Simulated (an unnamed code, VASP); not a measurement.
Ag in VASP and in the unnamed code

File INCAR:

```
SYSTEM = Ag
ALGO = Fast ; EDIFF = 1E-7
ENCUT = 520 ; GGA = PS
ISIF = 2 ; ISMEAR = 0
LASPH = .TRUE. ; LCHARG = .TRUE.
LELF = .TRUE. ; LREAL = .FALSE.
LVHAR = .TRUE. ; LWAVE = .FALSE.
NBANDS = 12 ; NELM = 60
PREC = Accurate ; SIGMA = 0.15
```

File KPOINTS:

```
k-points
0
G
  26 26 26
  0 0 0
```

POSCAR

```
Ag
1.0
   -1.6931851937      1.6931851937      1.5319294609
    1.6931851937     -1.6931851937      1.5319294609
    1.6931851937      1.6931851937     -1.5319294609
Ag
1
Direct
    0.0000000000      0.0000000000      0.0000000000
```

Input for the unnamed code:

```yaml
crystal:
  lattice:
    - [-1.6931851937, 1.6931851937, 1.5319294609]
    - [1.6931851937, -1.6931851937, 1.5319294609]
    - [1.6931851937, 1.6931851937, -1.5319294609]
  atoms:
    - { symbol: Ag, position: [0.0, 0.0, 0.0] }
basis:
  ecutwfc: 420
kpoints:
  mp_grid: { grid: [26, 26, 26] }
hamiltonian:
  xc: pbesol
scf:
  occupations: { method: gaussian, width: 0.15 }
output:
  forces: true
  stress: true
  eigenvalues: true
  write_density: true
  write_potential: true
  elf: true
  volumetric_format: npy
```

Change from the starting cell: strain +0.050 along x and y, -0.050 along z, atoms carried along.

Alike in both runs: task single point; functional PBEsol; k mesh 26 × 26 × 26; occupations gaussian, width 0.15 eV; no spin polarisation.

|  | VASP | unnamed code |
| --- | --- | --- |
| version | VASP 6.6.1 | unnamed code |
| potentials or method | VASP PAW PBE potentials, release 64 (Ag) | scalar-relativistic, plane waves, PAW |
| plane-wave cutoff (eV) | 520 | 420 |
| valence electrons in the cell | 11 | 19 |

```tsv
	VASP	unnamed code	unnamed code less VASP
gap on the k mesh at the Fermi level (eV)	none	none	-
pressure (GPa)	-4.8	-4.6	+0.17
traceless stress, the component that is largest in VASP (GPa)	-0.18	-0.18	-0.001
```

VASP's potentials were made for PBE, not for PBEsol. A gap of «none» marks a metal or a gap that the smearing closes. The functional is the same, so the differences come from potentials, cutoffs and numerics. VASP's potentials hold 11 valence electrons a cell and the unnamed code's 19, so a difference there can come from the potentials and not from the codes.

Run times:

- unnamed code: 6.3 s of wall time on 2 threads of an Intel Xeon 6975P-C (Granite Rapids), started by `dft run input.yaml --threads 2 --pin off --max-ram 5120MiB --backend cpu --events-out ev --progress --plain --runs-dir out`.

Each run was timed once on a shared host, so it is rough. A time includes anything else that the run computed. The unnamed code was a development build. These times show the scale of the cost.
